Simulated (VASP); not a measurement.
# SnTe (Fm-3m) in VASP: single point with PBE

Aim: the single point of SnTe with PBE.

Program: VASP 6.6.1. These are calculated values, not measurements. Logs are shortened: lines on timing, memory, paths and dates and some standing lists are left out, and cuts for length are marked.

**1. The cell of the first run**

The structure is cubic, space group Fm-3m (No. 225). The conventional cell has a = 6.302 Å, b = 6.302 Å, c = 6.302 Å, α = 90.00°, β = 90.00°, γ = 90.00°. Within 4.1 Å of Sn (site symmetry m-3m) lie 6 Te at 3.15 Å. Within 4.1 Å of Te (site symmetry m-3m) lie 6 Sn at 3.15 Å.

**2. Single point, PBE**

Input file POSCAR:

```
SnTe
1.0
    0.0000000000      3.1508500000      3.1508500000
    3.1508500000      0.0000000000      3.1508500000
    3.1508500000      3.1508500000      0.0000000000
Sn Te
1 1
Direct
    0.0000000000      0.0000000000      0.0000000000
    0.5000000000      0.5000000000      0.5000000000
```

Input file INCAR.step1:

```
ALGO = Normal
EDIFF = 1E-6
ENCUT = 400
GGA = PE
GGA_COMPAT = F
ISIF = 2
ISMEAR = 0
LASPH = T
LCHARG = T
LORBIT = 11
LREAL = F
LWAVE = F
NBANDS = 17
NEDOS = 2001
NELM = 120
PREC = Accurate
SIGMA = 0.01
```

Input file KPOINTS.step1:

```
k-points
0
Gamma
  6 6 6
```

Input file INCAR.step2:

```
ALGO = Normal
EDIFF = 1E-6
ENCUT = 400
GGA = PE
GGA_COMPAT = F
ICHARG = 11
ISIF = 2
ISMEAR = -5
LASPH = T
LCHARG = F
LORBIT = 10
LREAL = F
LWAVE = F
NEDOS = 2001
NELM = 120
PREC = Accurate
SIGMA = 0.01
```

Input file KPOINTS.step2:

```
k-points
0
Gamma
  9 9 9
```

Potentials or basis: VASP PAW PBE potentials, release 64 (Sn_d, Te).

Command:

```bash
$ cat potpaw_PBE.64/Sn_d/POTCAR potpaw_PBE.64/Te/POTCAR > POTCAR
$ cp INCAR.step1 INCAR
$ cp KPOINTS.step1 KPOINTS
$ mpirun -np 1 vasp_std > vasp.out
$ cp INCAR.step2 INCAR
$ cp KPOINTS.step2 KPOINTS
$ mpirun -np 1 vasp_std > vasp.out
```

OUTCAR:

```text
EDIFF = 1E-6
   ENCUT = 400
   GGA = PE
   ICHARG = 11
   ISIF = 2
   ISMEAR = -5
   LASPH = T
   LORBIT = 10
   LREAL = F
   NELM = 120
   PREC = Accurate

 ion  position               nearest neighbor table
   1  0.000  0.000  0.000-   2 3.15   2 3.15   2 3.15   2 3.15   2 3.15   2 3.15
   2  0.500  0.500  0.500-   1 3.15   1 3.15   1 3.15   1 3.15   1 3.15   1 3.15

  LATTYP: Found a face centered cubic cell.
 ALAT       =     6.3017000000

  Lattice vectors:

 A1 = (   0.0000000000,   3.1508500000,   3.1508500000)
 A2 = (   3.1508500000,   0.0000000000,   3.1508500000)
 A3 = (   3.1508500000,   3.1508500000,   0.0000000000)

Analysis of symmetry for initial positions (statically):
=====================================================================
 Subroutine PRICEL returns:
 Original cell was already a primitive cell.

 Routine SETGRP: Setting up the symmetry group for a
 face centered cubic supercell.

 Subroutine GETGRP returns: Found 48 space group operations
 (whereof 48 operations were pure point group operations)
 out of a pool of 48 trial point group operations.

The static configuration has the point symmetry O_h .

Analysis of symmetry for dynamics (positions and initial velocities):
=====================================================================
 Subroutine PRICEL returns:
 Original cell was already a primitive cell.

 Routine SETGRP: Setting up the symmetry group for a
 face centered cubic supercell.

 Subroutine GETGRP returns: Found 48 space group operations
 (whereof 48 operations were pure point group operations)
 out of a pool of 48 trial point group operations.

The dynamic configuration has the point symmetry O_h .

 Subroutine INISYM returns: Found 48 space group operations
 (whereof 48 operations are pure point group operations),
 and found     1 'primitive' translations

----------------------------------------------------------------------------------------

                                     Primitive cell

  volume of cell :      62.5624

  direct lattice vectors                    reciprocal lattice vectors
     0.000000000  3.150850000  3.150850000    -0.158687338  0.158687338  0.158687338
     3.150850000  0.000000000  3.150850000     0.158687338 -0.158687338  0.158687338
     3.150850000  3.150850000  0.000000000     0.158687338  0.158687338 -0.158687338

  length of vectors
     4.455974803  4.455974803  4.455974803     0.274854533  0.274854533  0.274854533

  position of ions in fractional coordinates (direct lattice)
     0.000000000  0.000000000  0.000000000
     0.500000000  0.500000000  0.500000000

  ion indices of the primitive-cell ions
   primitive index   ion index
                 1           1
                 2           2

----------------------------------------------------------------------------------------

 KPOINTS: k-points

Automatic generation of k-mesh.
 Grid dimensions read from file:
 generate k-points for:    9    9    9

 Generating k-lattice:

  Cartesian coordinates                     Fractional coordinates (reciprocal lattice)
    -0.017631926  0.017631926  0.017631926     0.111111111  0.000000000  0.000000000
     0.017631926 -0.017631926  0.017631926     0.000000000  0.111111111  0.000000000
     0.017631926  0.017631926 -0.017631926     0.000000000  0.000000000  0.111111111

  Length of vectors
     0.030539393  0.030539393  0.030539393

  Shift w.r.t. Gamma in fractional coordinates (k-lattice)
     0.000000000  0.000000000  0.000000000

 TETIRR: Found    115 inequivalent tetrahedra from     4374

 Subroutine IBZKPT returns following result:
 ===========================================

 Found     35 irreducible k-points:

 Following reciprocal coordinates:
            Coordinates               Weight
  0.000000  0.000000  0.000000      1.000000
  0.111111  0.000000  0.000000      8.000000
  0.222222  0.000000  0.000000      8.000000
  0.333333  0.000000  0.000000      8.000000
  0.444444  0.000000  0.000000      8.000000
  0.111111  0.111111  0.000000      6.000000
[... 16 lines left out ...]
 -0.333333  0.333333  0.000000     12.000000
  0.444444  0.444444  0.000000      6.000000
 [... further k-points ...]
   k-points           NKPTS =     35   k-points in BZ     NKDIM =     35   number of bands    NBANDS=     14
   number of dos      NEDOS =   2001   number of ions     NIONS =      2
   total plane-waves  NPLWV =  27000
   dimension x,y,z NGX =    30 NGY =   30 NGZ =   30
   dimension x,y,z NGXF=    60 NGYF=   60 NGZF=   60
   ions per type =               1   1
   NGX,Y,Z   is equivalent  to a cutoff of  11.19, 11.19, 11.19 a.u.
   NGXF,Y,Z  is equivalent  to a cutoff of  22.39, 22.39, 22.39 a.u.
 SYSTEM =  unknown system
   PREC   = accura    normal or accurate (medium, high low for compatibility)
   ISTART =      0    job   : 0-new  1-cont  2-samecut
   ICHARG =     11    charge: 1-file 2-atom 10-const
   ISPIN  =      1    spin polarized calculation?
   LNONCOLLINEAR =      F non collinear calculations
   LSORBIT =      F    spin-orbit coupling
   LASPH  =      T    aspherical Exc in radial PAW
   ENCUT  =  400.0 eV  29.40 Ry    5.42 a.u.   7.27  7.27  7.27*2*pi/ulx,y,z
   NELM   =    120;   NELMIN=  2; NELMDL=  0     # of ELM steps
   EDIFF  = 0.1E-05   stopping-criterion for ELM
   LREAL  =      F    real-space projection
   EDIFFG = 0.1E-04   stopping-criterion for IOM
   NSW    =      0    number of steps for IOM
   IBRION =     -1    ionic relax: 0-MD 1-quasi-New 2-CG
   NFREE  =      0    steps in history (QN), initial steepest desc. (CG)
   ISIF   =      2    stress and relaxation
   ISYM   =      2    0-nonsym 1-usesym 2-fastsym
   POTIM  = 0.5000    time-step for ionic-motion
   TEBEG  =    0.0;   TEEND  =   0.0 temperature during run
   PSTRESS=    0.0 pullay stress
   NELECT =      20.0000    total number of electrons
   NUPDOWN=      -1.0000    fix difference up-down
   EMIN   =  10.00;   EMAX   =-10.00  energy-range for DOS
   EFERMI =   0.00;   METHOD = LEGACY
   ISMEAR =    -5;   SIGMA  =   0.01  broadening in eV -4-tet -1-fermi 0-gaus
   EFERMI_NEDOS =   21; number of points for ismear=-14 and -15
   IALGO  =     38    algorithm
   IMIX   =      4    mixing-type and parameters
     AMIX     =   0.40;   BMIX     =  1.00
     AMIX_MAG =   1.60;   BMIX_MAG =  1.00
  volume/ion in A,a.u.               =      31.28       211.10
  Fermi-wavevector in a.u.,A,eV,Ry     =   1.119387  2.115336 17.048485  1.253028
  Thomas-Fermi vector in A             =   2.256026
   LORBIT       =     10    0 simple, 1 ext, 2 COOP (PROOUT), +10 PAW based schemes
   GGA     = PE    functional components
   LHFCALC =     F    Hartree Fock is set to
   AEXX    =    0.0000 exact exchange contribution
   IVDW    =     0    specifies the selected vdW correction
   LEPSILON=     F    determine dielectric tensor
   LRPA    =     F    only Hartree local field effects (RPA)
 non-spin polarized calculation
 Fermi weights with tetrahedron method with Bloechl corrections
  energy-cutoff  :      400.00
  volume of cell :       62.56
 maximum number of plane-waves:      1153
 NGX is ok and might be reduce to    30

 number of electron      19.9999997 magnetization

 Free energy of the ion-electron system (eV)
  ---------------------------------------------------
  ext. energy  EPLUGINS =         0.00000000
  ---------------------------------------------------
  free energy    TOTEN  =        -7.54426702 eV

  energy without entropy =       -7.54426702  energy(sigma->0) =       -7.54426702

 E-fermi :   6.7838     XC(G=0):  -9.4999

 val. band max:        6.7717810643   @ k =   0.4444   0.0000   0.0000
 cond. band min:       7.2876372551   @ k =   0.4444   0.0000   0.0000
 fundamental gap:      0.5158561908
 Fermi energy:         6.7837694464

 k-point     1 :       0.0000    0.0000    0.0000
  band No.  band energies     occupation
      1     -14.9644      2.00000
      2     -14.9644      2.00000
      3     -14.9559      2.00000
      4     -14.9559      2.00000
      5     -14.9559      2.00000
      6      -5.8515      2.00000
      7       2.2730      2.00000
      8       4.8088      2.00000
      9       4.8088      2.00000
     10       4.8088      2.00000
     11      10.3026      0.00000
     12      10.3026      0.00000
     13      10.3026      0.00000
     14      11.7040      0.00000

 k-point     2 :       0.1111    0.0000    0.0000
  band No.  band energies     occupation
      1     -14.9649      2.00000
      2     -14.9649      2.00000
      3     -14.9557      2.00000
      4     -14.9552      2.00000
      5     -14.9552      2.00000
      6      -5.7472      2.00000
      7       1.6887      2.00000
      8       4.8268      2.00000
      9       4.8268      2.00000
     10       5.2255      2.00000
     11       9.7398      0.00000
     12       9.7398      0.00000
     13       9.7683      0.00000
     14      11.6439      0.00000

 k-point     3 :       0.2222    0.0000    0.0000
  band No.  band energies     occupation
      1     -14.9663      2.00000
      2     -14.9663      2.00000
      3     -14.9552      2.00000
      4     -14.9533      2.00000
      5     -14.9533      2.00000
      6      -5.4489      2.00000
      7       0.5701      2.00000
      8       4.8905      2.00000
      9       4.8905      2.00000
     10       5.8667      2.00000
     11       8.7582      0.00000
     12       8.7582      0.00000
     13       8.8236      0.00000
     14      11.9117      0.00000

 k-point     4 :       0.3333    0.0000    0.0000
  band No.  band energies     occupation
      1     -14.9681      2.00000
      2     -14.9681      2.00000
      3     -14.9547      2.00000
      4     -14.9510      2.00000
      5     -14.9510      2.00000
      6      -5.0174      2.00000
      7      -0.5301      2.00000
      8       5.0071      2.00000
      9       5.0071      2.00000
     10       6.3539      2.00000
     11       7.9038      0.00000
     12       7.9038      0.00000
     13       7.9623      0.00000
     14      12.8210      0.00000

 k-point     5 :       0.4444    0.0000    0.0000
  band No.  band energies     occupation
      1     -14.9693      2.00000
      2     -14.9693      2.00000
      3     -14.9544      2.00000
      4     -14.9493      2.00000
      5     -14.9493      2.00000
      6      -4.6335      2.00000
      7      -1.2755      2.00000
      8       5.1254      2.00000
      9       5.1254      2.00000
     10       6.7718      2.00000
     11       7.2876      0.00000
[... 276 lines left out ...]
 k-point    22 :      -0.4444    0.3333    0.0000
  band No.  band energies     occupation
      1     -14.9777      2.00000
      2     -14.9630      2.00000
      3     -14.9566      2.00000
      4     -14.9476      2.00000
      5     -14.9465      2.00000
      6      -4.2756      2.00000
      7      -0.4189      2.00000
      8       1.9389      2.00000
      9       3.6382      2.00000
     10       4.1201      2.00000
     11      10.0340      0.00000
     12      10.1730      0.00000
     13      10.9680      0.00000
     14      12.3326      0.00000

 k-point    23 :      -0.3333    0.3333    0.0000
  band No.  band energies     occupation
      1     -14.9748      2.00000
      2     -14.9655      2.00000
      3     -14.9538      2.00000
      4     -14.9496      2.00000
      5     -14.9477      2.00000
      6      -4.2865      2.00000
      7      -0.7436      2.00000
      8       2.0687      2.00000
      9       4.0685      2.00000
     10       4.7671      2.00000
     11       9.1541      0.00000
     12       9.4704      0.00000
     13      12.0227      0.00000
     14      12.1324      0.00000

 k-point    24 :       0.4444    0.4444    0.0000
  band No.  band energies     occupation
      1     -14.9813      2.00000
      2     -14.9599      2.00000
      3     -14.9596      2.00000
      4     -14.9455      2.00000
      5     -14.9455      2.00000
      6      -4.3355      2.00000
      7       0.3658      2.00000
      8       1.6968      2.00000
      9       3.2459      2.00000
     10       3.2459      2.00000
     11       9.1671      0.00000
     12      11.7971      0.00000
     13      11.7971      0.00000
     14      12.9439      0.00000

 [... further k-points ...]
[... 5 lines left out ...]
  --------------------------------------------------------------------------------------
  -------------------------------------------------------------------------------------
  Total        1.0989476      1.0989476      1.0989476     -0.0000000      0.0000000     -0.0000000
  in kB       28.1432583     28.1432583     28.1432583     -0.0000000      0.0000000     -0.0000000
  external PRESSURE =      28.1432583 kB  Pullay stress =       0.0000000 kB

 VOLUME and BASIS-vectors are now :
 -----------------------------------------------------------------------------
  energy-cutoff  :      400.00
  volume of cell :       62.56
      direct lattice vectors                 reciprocal lattice vectors
     0.000000000  3.150850000  3.150850000    -0.158687338  0.158687338  0.158687338
     3.150850000  0.000000000  3.150850000     0.158687338 -0.158687338  0.158687338
     3.150850000  3.150850000  0.000000000     0.158687338  0.158687338 -0.158687338

 POSITION                                       TOTAL-FORCE (eV/Angst)
 -----------------------------------------------------------------------------------
      0.00000      0.00000      0.00000         0.000000      0.000000      0.000000
      3.15085      3.15085      3.15085        -0.000000     -0.000000     -0.000000
 -----------------------------------------------------------------------------------
    total drift:                               -0.000000      0.000000      0.000000

  FREE ENERGIE OF THE ION-ELECTRON SYSTEM (eV)
  ---------------------------------------------------
  free  energy   TOTEN  =        -7.5442670247 eV

  energy  without entropy=       -7.5442670247  energy(sigma->0) =       -7.54426702

 total charge

# of ion       s       p       d       tot
------------------------------------------
    1        1.369   0.738   9.985  12.092
    2        1.383   1.968   0.030   3.382
--------------------------------------------------
tot          2.753   2.707  10.015  15.475
```

Run time: 24 s. Hardware: 1 thread of Intel Xeon 8481C, shared host; peak memory 0.17 GiB.

What came out:

```yaml
Valence_electrons_inside_the_program's_atomic_spheres: Sn 12.09; Te 3.38
```

Levels at points of the mesh, in eV from the valence-band top:
```
           k point  band 6  band 7  band 8  band 9  band 10  band 11  band 12  band 13  band 14
(0.00, 0.00, 0.00)  -12.62   -4.50   -1.96   -1.96    -1.96     3.53     3.53     3.53     4.93
```

Caveat: spin-orbit coupling is left out, which moves the levels of the heavy elements.
